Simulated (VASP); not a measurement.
# HCl4 (Pm-3m) in VASP: a series of runs, part 2 of 2

VASP 6.6.1. The steps go on from the part before.

**3. Single point, PBE+D3(BJ)**

INCAR reads:

```
SYSTEM = HCl4
  ALGO = Normal
  EDIFF = 1E-6
  ENCUT = 500
  GGA = PE
  GGA_COMPAT = .False.
  ISIF = 2
  ISMEAR = 0
  IVDW = 12
  LASPH = .True.
  LCHARG = .False.
  LREAL = .False.
  LWAVE = .False.
  NBANDS = 22
  NELM = 120
  PREC = Accurate
  SIGMA = 0.1
```

KPOINTS reads:

```
k-points
0
Gamma
  4 4 4
  0 0 0
```

POSCAR reads:

```
HCl4
1.0
    4.3823367639      0.0000000000      0.0000000000
    0.0000000000      4.3823367639      0.0000000000
    0.0000000000      0.0000000000      4.3823367639
H Cl
1 4
Direct
    0.5000000000      0.5000000000      0.5000000000
    0.0000000000      0.5000000000      0.5000000000
    0.5000000000      0.0000000000      0.5000000000
    0.5000000000      0.5000000000      0.0000000000
    0.0000000000      0.0000000000      0.0000000000
```

Potentials or basis: VASP PAW PBE potentials, release 64 (H, Cl).

Launch:

```console
$ cat potpaw_PBE.64/H/POTCAR potpaw_PBE.64/Cl/POTCAR > POTCAR
$ mpirun -np 1 vasp_std > vasp.out
```

OUTCAR:

```text
SYSTEM = HCl4
   EDIFF = 1E-6
   ENCUT = 500
   GGA = PE
   ISIF = 2
   ISMEAR = 0
   IVDW = 12
   LASPH = .True.
   LREAL = .False.
   NELM = 120
   PREC = Accurate
 IVDW          = 12

 ion  position               nearest neighbor table
   1  0.500  0.500  0.500-
   2  0.000  0.500  0.500-
   3  0.500  0.000  0.500-
   4  0.500  0.500  0.000-
   5  0.000  0.000  0.000-

  LATTYP: Found a simple cubic cell.
 ALAT       =     4.3823367639

  Lattice vectors:

 A1 = (   4.3823367639,   0.0000000000,   0.0000000000)
 A2 = (   0.0000000000,   4.3823367639,   0.0000000000)
 A3 = (   0.0000000000,   0.0000000000,   4.3823367639)

Analysis of symmetry for initial positions (statically):
=====================================================================
 Subroutine PRICEL returns:
 Original cell was already a primitive cell.

 Routine SETGRP: Setting up the symmetry group for a
 simple cubic supercell.

 Subroutine GETGRP returns: Found 48 space group operations
[... 154 lines left out ...]

  energy without entropy =       -6.49059992  energy(sigma->0) =       -6.50973737

 E-fermi :   2.2410     XC(G=0):  -9.8285

 val. band max:        2.2191754904   @ k =   0.2500   0.2500   0.0000
 cond. band min:       2.3271433188   @ k =   0.5000   0.2500   0.0000
 fundamental gap:      0.1079678285
 Fermi energy:         2.2410202121

 k-point     1 :       0.0000    0.0000    0.0000
  band No.  band energies     occupation
      1     -13.3598      2.00000
      2     -11.0105      2.00000
      3     -10.9856      2.00000
      4     -10.9856      2.00000
      5      -1.9991      2.00000
      6      -1.9991      2.00000
[... 239 lines left out ...]
     21      12.1361      0.00000
     22      14.5765      0.00000

------------------------ aborting loop because EDIFF is reached ----------------------------------------

 Edisp (eV)   -1.03886

 E8    (eV) :    -0.3414

  FORCE on cell =-STRESS in cart. coord.  units (eV):
  Direction    XX          YY          ZZ          XY          YZ          ZX
  --------------------------------------------------------------------------------------
  -------------------------------------------------------------------------------------
  Total      -0.09415    -0.09415    -0.09415    -0.00000     0.00000    -0.00000
  in kB      -1.79239    -1.79239    -1.79239    -0.00000     0.00000    -0.00000
  external pressure =       -1.79 kB  Pullay stress =        0.00 kB

 VOLUME and BASIS-vectors are now :
 -----------------------------------------------------------------------------
  energy-cutoff  :      500.00
  volume of cell :       84.16
      direct lattice vectors                 reciprocal lattice vectors
     4.382336764  0.000000000  0.000000000     0.228188762  0.000000000  0.000000000
     0.000000000  4.382336764  0.000000000     0.000000000  0.228188762  0.000000000
     0.000000000  0.000000000  4.382336764     0.000000000  0.000000000  0.228188762

 POSITION                                       TOTAL-FORCE (eV/Angst)
 -----------------------------------------------------------------------------------
      2.19117      2.19117      2.19117         0.000000      0.000000      0.000000
      0.00000      2.19117      2.19117         0.000000      0.000000      0.000000
      2.19117      0.00000      2.19117         0.000000      0.000000      0.000000
      2.19117      2.19117      0.00000         0.000000      0.000000      0.000000
      0.00000      0.00000      0.00000         0.000000      0.000000      0.000000
 -----------------------------------------------------------------------------------
    total drift:                                0.000000     -0.000000     -0.000000

  FREE ENERGIE OF THE ION-ELECTRON SYSTEM (eV)
  ---------------------------------------------------
  free  energy   TOTEN  =        -7.5677309526 eV

  energy  without entropy=       -7.5294560389  energy(sigma->0) =       -7.54859350
```

Wall time 18 s (1 thread of Intel Xeon 8481C, shared host); peak memory 0.18 GiB.

What came out:

```
Free energy                : -7.5677 eV
Pressure                   : -0.2 GPa
Band gap on the k mesh     : zero (an odd number of electrons rules out a gap without spin polarisation)
Dispersion energy per atom : -0.208 eV
```

Caveat: an odd number of electrons without spin polarisation forces a metal; a magnetic or distorted state may lie lower.

**4. Relaxation of cell and atoms, PBE+D3(BJ)**

This run uses another cell than the first one, of 25.49 Å³/atom.

INCAR reads:

```
SYSTEM = HCl4
  PREC = Accurate
  ENCUT = 500
  EDIFF = 1E-7
  ISMEAR = 0
  SIGMA = 0.1
  LREAL = .FALSE.
  LASPH = .TRUE.
  NELM = 120
  ALGO = Normal
  ISIF = 3
  LWAVE = .FALSE.
  LCHARG = .FALSE.
  GGA = PE
  IVDW = 12
  IBRION = 2
  NSW = 90
  EDIFFG = -0.04
  GGA_COMPAT = .FALSE.
  NELMIN = 4
```

KPOINTS reads:

```
regular mesh
0
G
  4 4 4
  0 0 0
```

Edit POSCAR of step 3 so:

```diff
@@ -2,5 +2,5 @@
 1.0
-    4.3823367639      0.0000000000      0.0000000000
-    0.0000000000      4.3823367639      0.0000000000
-    0.0000000000      0.0000000000      4.3823367639
+    5.0325724400      0.0000000000      0.0000000000
+    0.0000000000      5.0325724400      0.0000000000
+    0.0000000000      0.0000000000      5.0325724400
 H Cl
```

Launch:

```console
$ cat potpaw_PBE.64/H/POTCAR potpaw_PBE.64/Cl/POTCAR > POTCAR
$ mpirun -np 1 vasp_std > vasp.out
```

Run time: 2.7 min. Hardware: 1 thread of Intel Xeon 8481C, shared host; peak memory 0.25 GiB.

Results (log left out):

* Free energy: -7.5776 eV
* Relaxed volume: 16.88 Å³/atom
* Relaxed cell: a = 4.387 Å, b = 4.387 Å, c = 4.387 Å, α = 90.00°, β = 90.00°, γ = 90.00°
* Space group after relaxing (to 0.1 Å): Pm-3m (No. 221)
* Energy gained by relaxing: 259.2 meV/atom
* Ionic steps: 6
* Pressure after relaxing: -0.2 GPa
* Band gap on the k mesh: zero (an odd number of electrons rules out a gap without spin polarisation)
* Dispersion energy per atom: -0.207 eV

The path:
| step | energy change (eV) | largest force (eV/Å) | pressure (GPa) | volume (Å³) |
| --- | --- | --- | --- | --- |
| 1 | 0.0000 | 0.0000 | -6.29 | 127.46 |
| 2 | -0.6804 | 0.0000 | -5.88 | 109.88 |
| 3 | -0.5678 | 0.0000 | 16.86 | 66.96 |
| 4 | -1.2009 | 0.0000 | -3.22 | 92.60 |
| 5 | -1.2894 | 0.0000 | 1.13 | 81.98 |
| 6 | -1.2961 | 0.0000 | -0.19 | 84.41 |

Final structure:
```yaml
crystal:
  lattice:
    - [4.38669, 0.00000, 0.00000]
    - [0.00000, 4.38669, 0.00000]
    - [0.00000, 0.00000, 4.38669]
  atoms:
    - { symbol: H, position: [0.50000, 0.50000, 0.50000] }
    - { symbol: Cl, position: [0.00000, 0.50000, 0.50000] }
    - { symbol: Cl, position: [0.50000, 0.00000, 0.50000] }
    - { symbol: Cl, position: [0.50000, 0.50000, 0.00000] }
    - { symbol: Cl, position: [0.00000, 0.00000, 0.00000] }
```

Levels at points of the mesh, in eV from the Fermi level:
```
           k point  band 10  band 11  band 12  band 13  band 14  band 15  band 16  band 17  band 18
(0.00, 0.00, 0.00)    -1.31    -1.06    -1.06    -1.06    -0.53     0.70     0.70     0.70     8.02
(0.50, 0.00, 0.00)    -1.87    -1.70    -1.53    -0.43    -0.43    -0.24    -0.24     2.75    10.64
(0.50, 0.50, 0.00)    -1.75    -1.75    -1.70    -0.15     0.12     0.12     0.14     3.92    10.89
(0.50, 0.50, 0.50)    -0.12     0.17     0.17     0.17     0.18     0.18     0.18     5.01     9.41
```

Caveat: the volume moved by over 15 % at a fixed basis, so the end points are rough; an odd number of electrons without spin polarisation forces a metal; a magnetic or distorted state may lie lower.

**5. Overview**

```tsv
task	cell	k mesh	gap on the mesh (eV)	pressure (GPa)	relaxed volume (Å³/atom)
relaxation of cell and atoms	relaxed from a = 4.382 Å, 5 atoms	8 × 8 × 8	none	0.0	16.70
single point	a = 4.382 Å, 5 atoms	4 × 4 × 4	none	-0.2	-
relaxation of cell and atoms	relaxed from a = 5.033 Å, 5 atoms	4 × 4 × 4	none	-0.2	16.88
```

Alike in all rows: level PBE+D3(BJ); potentials or basis VASP PAW PBE potentials, release 64 (H, Cl); no spin polarisation; cutoff (eV) 500; smearing gaussian 0.1 eV.

Caveats: an odd number of electrons without spin polarisation forces a metal; a magnetic or distorted state may lie lower; the volume moved by over 15 % at a fixed basis, so the end points are rough (at least some runs).

Total energies depend on the potentials used, so only differences within one code and one set of settings carry meaning.

The gap in the log of VASP goes by the Fermi energy; the results here count the filled bands.